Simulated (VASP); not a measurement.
Input of a VASP 6.6.1 run:

The input INCAR:

```
PREC     = Accurate       # precision mode
ENCUT    = 500            # plane-wave cutoff, eV
EDIFF    = 1E-7           # SCF threshold, eV
ISMEAR   = 0              # smearing method
SIGMA    = 0.15           # smearing width, eV
LREAL    = F              # projectors in reciprocal space
LASPH    = T              # aspherical terms in the spheres
NELM     = 120            # most SCF steps
ALGO     = Normal         # electronic algorithm
ISIF     = 3              # what is computed and relaxed
LWAVE    = F              # write WAVECAR
LCHARG   = F              # write CHGCAR
GGA      = PE             # functional
IBRION   = 2              # ionic algorithm
NSW      = 36             # ionic steps
EDIFFG   = -0.08          # ionic threshold
GGA_COMPAT= F            
NELMIN   = 4
```

KPOINTS

```
regular mesh
0
Gamma
  3 3 2
```

The input POSCAR:

```
InGaPdSe2
1.0
    4.3966650300      0.0000000000      0.0000000000
   -2.1983325100      3.8076236100      0.0000000000
    0.0000000000      0.0000000000      7.0620755700
In Ga Pd Se
1 1 1 2
Direct
    0.3333333300      0.6666666700      0.9862710200
    0.0000000000      0.0000000000      0.3754450100
    0.6666666700      0.3333333300      0.6379609700
    0.6666666700      0.3333333300      0.2498910000
    0.0000000000      0.0000000000      0.7504320100
```

Potentials or basis: VASP PAW PBE potentials, release 64 (In_d, Ga_d, Pd, Se).

Command:

```sh
$ cat potpaw_PBE.64/In_d/POTCAR potpaw_PBE.64/Ga_d/POTCAR potpaw_PBE.64/Pd/POTCAR potpaw_PBE.64/Se/POTCAR > POTCAR
$ mpirun -np 1 vasp_std > vasp.out
```

Predict the band gap on the k mesh.

zero (bands 24 and 25 overlap by 0.50 eV).

Predict the relaxed volume.

25.37 Å³/atom.

Stress tensor (GPa, compression positive):
```
 0.28  0.00  0.00
 0.00  0.28  0.00
 0.00  0.00 -0.06
```

Caveat: the k points lie up to 0.57 Å⁻¹ apart in the final cell, too coarse for converged energies and pressures of a metal; a cell axis changed by over 15 % at a fixed basis, so the end point is rough; spin-orbit coupling is left out, which moves the levels of the heavy elements.

The PBE cell relaxation behind this (5 atoms in its input) took 9.4 min on one MPI rank of Intel Xeon (Emerald Rapids). The host was shared with other jobs, which can slow a run.
